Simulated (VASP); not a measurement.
# NaMn (P2_13) in VASP: single point with PBE

Aim: the single point of NaMn with PBE.

Everything below comes from runs of VASP 6.6.1. Logs are shortened: lines on timing, memory, paths and dates and some standing lists are left out, and cuts for length are marked.

### 1 The cell of the first run

The structure is cubic, space group P2_13 (No. 198). Conventional cell: a = 4.888 Å, b = 4.888 Å, c = 4.888 Å, α = 90.00°, β = 90.00°, γ = 90.00°. Within 3.3 Å of Mn (site symmetry 3) lie 7 Na at 2.48 to 2.72 Å and 6 Mn at 3.00 Å. Na (site symmetry 3) has 7 Mn at 2.48 to 2.72 Å and 6 Na at 3.02 Å within 3.3 Å.

### 2 Single point, PBE

File INCAR:

```
PREC     = Accurate       # precision mode
ENCUT    = 500            # plane-wave cutoff, eV
EDIFF    = 1E-6           # SCF threshold, eV
ISMEAR   = 1              # smearing method
SIGMA    = 0.1103         # smearing width, eV
LREAL    = F              # projectors in reciprocal space
LASPH    = T              # aspherical terms in the spheres
NELM     = 120            # most SCF steps
ALGO     = Normal         # electronic algorithm
ISIF     = 2              # what is computed and relaxed
LWAVE    = F              # write WAVECAR
LCHARG   = F              # write CHGCAR
GGA      = PE             # functional
NBANDS   = 50             # bands
GGA_COMPAT= F
```

File KPOINTS:

```
Automatic mesh
0
Gamma
  7 7 7
```

File POSCAR:

```
NaMn
1.0
    4.8877480000      0.0000000000      0.0000000000
    0.0000000000      4.8877480000      0.0000000000
    0.0000000000      0.0000000000      4.8877480000
Mn Na
4 4
Direct
    0.1380000000      0.1380000000      0.1380000000
    0.3620000000      0.8620000000      0.6380000000
    0.6380000000      0.3620000000      0.8620000000
    0.8620000000      0.6380000000      0.3620000000
    0.8450000000      0.8450000000      0.8450000000
    0.6550000000      0.1550000000      0.3450000000
    0.3450000000      0.6550000000      0.1550000000
    0.1550000000      0.3450000000      0.6550000000
```

Potentials or basis: VASP PAW PBE potentials, release 64 (Mn_pv, Na_pv).

On the command line:

```sh
$ cat potpaw_PBE.64/Mn_pv/POTCAR potpaw_PBE.64/Na_pv/POTCAR > POTCAR
$ mpirun -np 1 vasp_std > vasp.out
```

OUTCAR:

```text
PREC = Accurate
   ENCUT = 500
   EDIFF = 1E-6
   ISMEAR = 1
   LREAL = F
   LASPH = T
   NELM = 120
   ISIF = 2
   GGA = PE

 ion  position               nearest neighbor table
   1  0.138  0.138  0.138-   5 2.48   6 2.57   7 2.57   8 2.57   7 2.72   8 2.72   6 2.72   3 3.00
                             4 3.00   2 3.00   2 3.00   4 3.00   3 3.00
   2  0.362  0.862  0.638-   6 2.48   5 2.57   7 2.57   8 2.57   7 2.72   8 2.72   5 2.72   1 3.00
                             1 3.00   3 3.00   3 3.00   4 3.00   4 3.00
   3  0.638  0.362  0.862-   7 2.48   6 2.57   5 2.57   8 2.57   8 2.72   6 2.72   5 2.72   1 3.00
                             4 3.00   2 3.00   2 3.00   4 3.00   1 3.00
   4  0.862  0.638  0.362-   8 2.48   6 2.57   7 2.57   5 2.57   6 2.72   5 2.72   7 2.72   1 3.00
                             3 3.00   2 3.00   1 3.00   2 3.00   3 3.00
   5  0.845  0.845  0.845-   1 2.48   2 2.57   3 2.57   4 2.57   3 2.72   4 2.72   2 2.72
   6  0.655  0.155  0.345-   2 2.48   1 2.57   3 2.57   4 2.57   3 2.72   4 2.72   1 2.72
   7  0.345  0.655  0.155-   3 2.48   2 2.57   1 2.57   4 2.57   4 2.72   2 2.72   1 2.72
   8  0.155  0.345  0.655-   4 2.48   2 2.57   3 2.57   1 2.57   2 2.72   1 2.72   3 2.72

  LATTYP: Found a simple cubic cell.
 ALAT       =     4.8877480000

  Lattice vectors:

 A1 = (   4.8877480000,   0.0000000000,   0.0000000000)
 A2 = (   0.0000000000,   4.8877480000,   0.0000000000)
 A3 = (   0.0000000000,   0.0000000000,   4.8877480000)

Analysis of symmetry for initial positions (statically):
=====================================================================
 Subroutine PRICEL returns:
 Original cell was already a primitive cell.

 Routine SETGRP: Setting up the symmetry group for a
 simple cubic supercell.

 Subroutine GETGRP returns: Found 12 space group operations
 (whereof  3 operations were pure point group operations)
 out of a pool of 48 trial point group operations.

The static configuration has the point symmetry C_3 .
 The point group associated with its full space group is T   .

Analysis of symmetry for dynamics (positions and initial velocities):
=====================================================================
 Subroutine PRICEL returns:
 Original cell was already a primitive cell.

 Routine SETGRP: Setting up the symmetry group for a
 simple cubic supercell.

 Subroutine GETGRP returns: Found 12 space group operations
 (whereof  3 operations were pure point group operations)
 out of a pool of 48 trial point group operations.

The dynamic configuration has the point symmetry C_3 .
 The point group associated with its full space group is T   .

 Subroutine INISYM returns: Found 12 space group operations
 (whereof  3 operations are pure point group operations),
 and found     1 'primitive' translations

----------------------------------------------------------------------------------------

                                     Primitive cell

  volume of cell :     116.7687

  direct lattice vectors                    reciprocal lattice vectors
     4.887748000  0.000000000  0.000000000     0.204593199  0.000000000  0.000000000
     0.000000000  4.887748000  0.000000000     0.000000000  0.204593199  0.000000000
     0.000000000  0.000000000  4.887748000     0.000000000  0.000000000  0.204593199

  length of vectors
     4.887748000  4.887748000  4.887748000     0.204593199  0.204593199  0.204593199

  position of ions in fractional coordinates (direct lattice)
     0.138000000  0.138000000  0.138000000
     0.362000000  0.862000000  0.638000000
     0.638000000  0.362000000  0.862000000
     0.862000000  0.638000000  0.362000000
     0.845000000  0.845000000  0.845000000
     0.655000000  0.155000000  0.345000000
     0.345000000  0.655000000  0.155000000
     0.155000000  0.345000000  0.655000000

  ion indices of the primitive-cell ions
   primitive index   ion index
                 1           1
                 2           2
                 3           3
                 4           4
                 5           5
                 6           6
                 7           7
                 8           8

----------------------------------------------------------------------------------------

 KPOINTS: Automatic mesh

Automatic generation of k-mesh.
 Grid dimensions read from file:
 generate k-points for:    7    7    7

 Generating k-lattice:

  Cartesian coordinates                     Fractional coordinates (reciprocal lattice)
     0.029227600  0.000000000  0.000000000     0.142857143  0.000000000  0.000000000
     0.000000000  0.029227600  0.000000000     0.000000000  0.142857143  0.000000000
     0.000000000  0.000000000  0.029227600     0.000000000  0.000000000  0.142857143

  Length of vectors
     0.029227600  0.029227600  0.029227600

  Shift w.r.t. Gamma in fractional coordinates (k-lattice)
     0.000000000  0.000000000  0.000000000

 Subroutine IBZKPT returns following result:
 ===========================================

 Found     24 irreducible k-points:

 Following reciprocal coordinates:
            Coordinates               Weight
  0.000000  0.000000  0.000000      1.000000
  0.142857  0.000000  0.000000      6.000000
  0.285714  0.000000  0.000000      6.000000
  0.428571  0.000000  0.000000      6.000000
  0.142857  0.142857  0.000000     12.000000
  0.285714  0.142857  0.000000     12.000000
[... 16 lines left out ...]
  0.428571  0.428571  0.285714     24.000000
  0.428571  0.428571  0.428571      8.000000
   k-points           NKPTS =     24   k-points in BZ     NKDIM =     24   number of bands    NBANDS=     50
   number of dos      NEDOS =    301   number of ions     NIONS =      8
   total plane-waves  NPLWV =  46656
   dimension x,y,z NGX =    36 NGY =   36 NGZ =   36
   dimension x,y,z NGXF=    72 NGYF=   72 NGZF=   72
   ions per type =               4   4
   NGX,Y,Z   is equivalent  to a cutoff of  12.24, 12.24, 12.24 a.u.
   NGXF,Y,Z  is equivalent  to a cutoff of  24.49, 24.49, 24.49 a.u.
 SYSTEM =  unknown system
   PREC   = accura    normal or accurate (medium, high low for compatibility)
   ISTART =      0    job   : 0-new  1-cont  2-samecut
   ICHARG =      2    charge: 1-file 2-atom 10-const
   ISPIN  =      1    spin polarized calculation?
   LNONCOLLINEAR =      F non collinear calculations
   LSORBIT =      F    spin-orbit coupling
   LASPH  =      T    aspherical Exc in radial PAW
   ENCUT  =  500.0 eV  36.75 Ry    6.06 a.u.   8.91  8.91  8.91*2*pi/ulx,y,z
   NELM   =    120;   NELMIN=  2; NELMDL= -5     # of ELM steps
   EDIFF  = 0.1E-05   stopping-criterion for ELM
   LREAL  =      F    real-space projection
   EDIFFG = 0.1E-04   stopping-criterion for IOM
   NSW    =      0    number of steps for IOM
   IBRION =     -1    ionic relax: 0-MD 1-quasi-New 2-CG
   NFREE  =      0    steps in history (QN), initial steepest desc. (CG)
   ISIF   =      2    stress and relaxation
   ISYM   =      2    0-nonsym 1-usesym 2-fastsym
   POTIM  = 0.5000    time-step for ionic-motion
   TEBEG  =    0.0;   TEEND  =   0.0 temperature during run
   PSTRESS=    0.0 pullay stress
   NELECT =      80.0000    total number of electrons
   NUPDOWN=      -1.0000    fix difference up-down
   EMIN   =  10.00;   EMAX   =-10.00  energy-range for DOS
   EFERMI =   0.00;   METHOD = LEGACY
   ISMEAR =     1;   SIGMA  =   0.11  broadening in eV -4-tet -1-fermi 0-gaus
   EFERMI_NEDOS =   21; number of points for ismear=-14 and -15
   IALGO  =     38    algorithm
   IMIX   =      4    mixing-type and parameters
     AMIX     =   0.40;   BMIX     =  1.00
     AMIX_MAG =   1.60;   BMIX_MAG =  1.00
  volume/ion in A,a.u.               =      14.60        98.50
  Fermi-wavevector in a.u.,A,eV,Ry     =   1.443209  2.727270 28.338941  2.082853
  Thomas-Fermi vector in A             =   2.561643
   LORBIT       =      0    0 simple, 1 ext, 2 COOP (PROOUT), +10 PAW based schemes
   GGA     = PE    functional components
   LHFCALC =     F    Hartree Fock is set to
   AEXX    =    0.0000 exact exchange contribution
   IVDW    =     0    specifies the selected vdW correction
   LEPSILON=     F    determine dielectric tensor
   LRPA    =     F    only Hartree local field effects (RPA)
 non-spin polarized calculation
 Methfessel and Paxton  Order N= 1 SIGMA  =   0.11
  energy-cutoff  :      500.00
  volume of cell :      116.77
 maximum number of plane-waves:      2986
   NGX = 17   NGY = 17   NGZ = 17

 number of electron      80.0000042 magnetization

 Free energy of the ion-electron system (eV)
  ---------------------------------------------------
  ext. energy  EPLUGINS =         0.00000000
  ---------------------------------------------------
  free energy    TOTEN  =       -25.35707925 eV

  energy without entropy =      -25.36015196  energy(sigma->0) =      -25.35810348

 E-fermi :   5.0798     XC(G=0): -10.8771

 val. band max:        5.0749227493   @ k =   0.4286   0.2857   0.2857
 cond. band min:       5.0818757413   @ k =   0.0000   0.0000   0.0000
 fundamental gap:      0.0069529920
 Fermi energy:         5.0798112429

 k-point     1 :       0.0000    0.0000    0.0000
  band No.  band energies     occupation
      1     -42.4272      2.00000
      2     -42.4272      2.00000
      3     -42.4272      2.00000
      4     -42.3965      2.00000
      5     -42.3965      2.00000
      6     -42.3877      2.00000
[... 42 lines left out ...]
     49       8.0407      0.00000
     50       8.0407      0.00000

 k-point     2 :       0.1429    0.0000    0.0000
  band No.  band energies     occupation
      1     -42.4325      2.00000
      2     -42.4287      2.00000
      3     -42.4202      2.00000
      4     -42.3965      2.00000
      5     -42.3949      2.00000
      6     -42.3903      2.00000
[... 1158 lines left out ...]
 k-point    24 :       0.4286    0.4286    0.4286
  band No.  band energies     occupation
      1     -42.4293      2.00000
      2     -42.4283      2.00000
      3     -42.4225      2.00000
      4     -42.4213      2.00000
      5     -42.3855      2.00000
      6     -42.3852      2.00000
[... 42 lines left out ...]
     49       6.7783     -0.00000
     50       6.9848     -0.00000

------------------------ aborting loop because EDIFF is reached ----------------------------------------

  FORCE on cell =-STRESS in cart. coord.  units (eV):
  Direction    XX          YY          ZZ          XY          YZ          ZX
  --------------------------------------------------------------------------------------
  -------------------------------------------------------------------------------------
  Total        7.6640304      7.6640304      7.6640304     -0.0000000      0.0000000      0.0000000
  in kB      105.1577738    105.1577738    105.1577738     -0.0000000      0.0000000      0.0000000
  external PRESSURE =     105.1577738 kB  Pullay stress =       0.0000000 kB

 VOLUME and BASIS-vectors are now :
 -----------------------------------------------------------------------------
  energy-cutoff  :      500.00
  volume of cell :      116.77
      direct lattice vectors                 reciprocal lattice vectors
     4.887748000  0.000000000  0.000000000     0.204593199  0.000000000  0.000000000
     0.000000000  4.887748000  0.000000000     0.000000000  0.204593199  0.000000000
     0.000000000  0.000000000  4.887748000     0.000000000  0.000000000  0.204593199

 POSITION                                       TOTAL-FORCE (eV/Angst)
 -----------------------------------------------------------------------------------
      0.67451      0.67451      0.67451         0.337795      0.337795      0.337795
      1.76936      4.21324      3.11838        -0.337795     -0.337795      0.337795
      3.11838      1.76936      4.21324         0.337795     -0.337795     -0.337795
      4.21324      3.11838      1.76936        -0.337795      0.337795     -0.337795
      4.13015      4.13015      4.13015         0.066820      0.066820      0.066820
      3.20147      0.75760      1.68627        -0.066820     -0.066820      0.066820
      1.68627      3.20147      0.75760         0.066820     -0.066820     -0.066820
      0.75760      1.68627      3.20147        -0.066820      0.066820     -0.066820
 -----------------------------------------------------------------------------------
    total drift:                               -0.000000      0.000000      0.000000

  FREE ENERGIE OF THE ION-ELECTRON SYSTEM (eV)
  ---------------------------------------------------
  free  energy   TOTEN  =       -25.3570792456 eV

  energy  without entropy=      -25.3601519627  energy(sigma->0) =      -25.35810348
```

Wall time 2.6 min (1 thread of Intel Xeon 8481C, shared host); peak memory 0.26 GiB.

Results:

| Quantity | Value |
| --- | --- |
| Free energy | -25.3571 eV |
| Pressure | 10.5 GPa |
| Largest force | 0.585 eV/Å |
| Band gap on the k mesh | zero (bands 40 and 41 overlap by 0.10 eV) |

Forces in eV/Å, atoms in the order of the input:
```
Mn   0.338  0.338  0.338
Mn  -0.338 -0.338  0.338
Mn   0.338 -0.338 -0.338
Mn  -0.338  0.338 -0.338
Na   0.067  0.067  0.067
Na  -0.067 -0.067  0.067
Na   0.067 -0.067 -0.067
Na  -0.067  0.067 -0.067
```

Levels at points of the mesh, in eV from the Fermi level:
| k point | band 37 | band 38 | band 39 | band 40 | band 41 | band 42 | band 43 | band 44 |
| --- | --- | --- | --- | --- | --- | --- | --- | --- |
| (0.00, 0.00, 0.00) | -0.42 | -0.18 | -0.18 | -0.18 | 0.00 | 0.00 | 0.00 | 0.53 |

Caveat: the cell stands under pressure; the run has no spin polarisation. Spin polarisation is off, so any magnetic state and its effect on volume and gap are missing.
